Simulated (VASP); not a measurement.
BAs: elastic constants with PBEsol

Crystal: BAs.

```xyz
2
Lattice="0.0000 2.3141 2.3141 2.3141 0.0000 2.3141 2.3141 2.3141 0.0000" Properties=species:S:1:pos:R:3 pbc="T T T"
B     0.0000    0.0000    0.0000
As    3.4712    3.4712    3.4712
```

* Program: VASP 6.6.1
* Task: elastic constants
* Functional: PBEsol
* Potentials or basis: VASP PAW PBE potentials, release 64 (B, As)
* Cutoff: 600 eV
* k mesh: 10 × 10 × 10
* Occupations: gaussian, width 0.01 eV
* Spin: no spin polarisation
* Dipole correction: no
* Ions in elastic constants: relaxed
* Further INCAR settings: ALGO = Normal; EDIFF = 1e-08; IBRION = 6; POTIM = 0.015; NSW = 1; ISIF = 3

The elastic constants C11, C12, C44 are 350, 131, 174 GPa, the voigt bulk modulus is 204 GPa and the highest phonon frequency at Γ, LO-TO splitting left out is 761 cm⁻¹.

Phonon frequencies in cm⁻¹ (negative: imaginary):
```tsv
q point	frequencies
(0.000, 0.000, 0.000)	0 0 0 761 761 761
```

Elastic tensor in Voigt notation (GPa, in the Cartesian axes of the cell as first typed):
```
350 131 131   0   0   0
131 350 131   0   0   0
131 131 350   0   0   0
  0   0   0 174   0   0
  0   0   0   0 174   0
  0   0   0   0   0 174
```

Clamped-ion elastic tensor (GPa):
```
350 131 131   0   0   0
131 350 131   0   0   0
131 131 350   0   0   0
  0   0   0 221   0   0
  0   0   0   0 221   0
  0   0   0   0   0 221
```

It took 4 min on 1 thread of Intel(R) Xeon(R) 6975P-C (Granite Rapids), with other jobs on the host, peak memory 0.28 GiB.

On the elastic constants: the cell is under a pressure of 16.3 GPa, the mean of the first three numbers on OUTCAR's first "in kB" line. With IBRION = 6, VASP's tables follow a convention in which the nine constants of the upper-left block (C11, C12, …, C33) lack the cell's pressure, while stability, moduli and sound speeds follow from the slopes of stress against strain, which include it. So 16.3 GPa was added to those nine, and the others, such as C44, are unchanged. That makes C11 350 GPa in place of 334, and the Voigt bulk modulus 204 GPa in place of 188.

Caveat: the cell is under stress, which shifts elastic constants; the PAW data sets were made with another functional, which shifts forces and pressure a little.
